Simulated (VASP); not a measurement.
Input of a VASP 6.6.1 run:

File INCAR:

```
AGGAC = 1.0
AGGAX = 1.0
ALDAC = 0.0
ALDAX = 1.0
ALGO = Normal
EDIFF = 1E-7
EDIFFG = -0.01
ENCUT = 520
GGA = B5
IBRION = 2
ISIF = 2
ISMEAR = -1
IVDW = 13
LASPH = True
LCHARG = False
LREAL = False
LWAVE = False
NELM = 80
NSW = 80
PREC = Accurate
SIGMA = 0.05
VDW_A1 = 0.44488865
VDW_A2 = 4.0933009
VDW_S6 = 1.0
VDW_S8 = 2.34076671
```

File KPOINTS:

```
k-points
0
Gamma
  9 9 10
```

File POSCAR:

```
Pb
1.0
    3.4553535400      0.0000000000      0.0000000000
   -0.0195261214      3.4803718262      0.0000000000
   -1.7218785852     -1.7031192994      2.5214372021
Pb
1
Direct
    0.5000000000      0.5000000000      0.0000000000
```

Potentials or basis: VASP PAW PBE potentials, release 64 (Pb_d).

The run is started by

```console
$ cat potpaw_PBE.64/Pb_d/POTCAR > POTCAR
$ mpirun -np 1 vasp_std > vasp.out
```

**Question.** Predict the band gap on the k mesh.

**Answer.** Zero (bands 7 and 8 overlap by 8.56 eV).

**Question.** Estimate the dispersion energy per atom.

**Answer.** -0.791 eV.

Final structure:
```
Pb
1.0
     3.45535    0.00000    0.00000
    -0.01953    3.48037    0.00000
    -1.72188   -1.70312    2.52144
Pb
1
Direct
  0.50000 0.50000 0.00000
```

Caveat: the cell differs from its parent crystal (the cell strained at random); spin-orbit coupling is left out, which moves the levels of the heavy elements.

Cost: the BLYP+D4 relaxation behind this needed 84 s of wall time on one MPI rank of Intel Xeon Platinum 8124M (Skylake/Cascade Lake). The host was shared with other jobs, which can slow a run.
